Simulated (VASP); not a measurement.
Input of a VASP 6.6.1 run:

Contents of INCAR:

```
SYSTEM = P
PREC = Accurate
ENCUT = 500
EDIFF = 1E-6
ISMEAR = -1
SIGMA = 0.1
LREAL = .False.
LASPH = .True.
NELM = 120
ALGO = Normal
ISIF = 2
LWAVE = .False.
LCHARG = .True.
GGA = PE
LELF = .True.
LVHAR = .True.
NBANDS = 12
GGA_COMPAT = .False.
```

KPOINTS

```
Automatic mesh
0
Gamma
  3 3 4
  0 0 0
```

The input POSCAR:

```
P
1.0
    6.0878881600      0.0000000000      0.0000000000
    0.0000000000      6.0878881600      0.0000000000
    0.0000000000      0.0000000000      4.4106663000
P
2
Direct
    0.7500000000      0.2500000000      0.0000000000
    0.2500000000      0.7500000000      0.0000000000
```

Potentials or basis: VASP PAW PBE potentials, release 64 (P).

Command:

```bash
$ cat potpaw_PBE.64/P/POTCAR > POTCAR
$ mpirun -np 1 vasp_std > vasp.out
```

Q: Predict the pressure.

A: -3.2 GPa.

Q: What does it give for the band gap on the k mesh?

A: Zero (bands 5 and 6 overlap by 0.72 eV).

Stress tensor (GPa, compression positive):
```
-3.56  0.00  0.00
 0.00 -3.56  0.00
 0.00  0.00 -2.52
```

Caveat: the cell stands under tension; the nearest neighbours stand farther apart than a usual bond; this functional lacks dispersion, which binds layers or chains, so the pressure and a relaxed spacing across them are unreliable.

The PBE single point behind this (2 atoms in its input) needed 12 s of wall time on one MPI rank of AMD EPYC 7R13 (Zen 3). The host was shared with other jobs, which can slow a run.
